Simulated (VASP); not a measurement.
## MgS: G0W0 quasiparticle levels with LDA

The system is MgS.

```
Mg S
1.0
     0.00000    2.60152    2.60152
     2.60152    0.00000    2.60152
     2.60152    2.60152    0.00000
Mg S
1 1
Direct
  0.00000 0.00000 0.00000
  0.50000 0.50000 0.50000
```

```json
{"Program": "VASP 6.6.1", "Task": "G0W0 quasiparticle levels", "Functional": "LDA", "Potentials or basis": "VASP PAW LDA potentials, release 64 (Mg_GW, S_GW)", "Cutoff": "500 eV", "k mesh": "4 × 4 × 4", "Occupations": "gaussian, width 0.01 eV", "Spin": "no spin polarisation", "Dipole correction": "no", "GW scheme": "G0W0", "GW iterations": "1", "Cutoff of the response function": "100", "Frequency points": "48", "Empty bands": "30", "Further INCAR settings": "ALGO = EVGW0; EDIFF = 1e-08; NBANDS = 34"}
```

```yaml
Quasiparticle_gap: 3.99 eV
Least_direct_quasiparticle_gap: 4.93 eV
Band_gap_of_the_starting_levels_on_the_mesh: 2.52 eV
Least_direct_gap_of_the_starting_levels_on_the_mesh: 3.48 eV
```

Run time: 64 s on 1 thread of Intel Xeon 8259CL (shared host), peak memory 0.3 GiB.

Caveat: the k points lie up to 0.52 Å⁻¹ apart; bands, screening cutoff and mesh are small and nothing is extrapolated, so the quasiparticle values aren't converged.
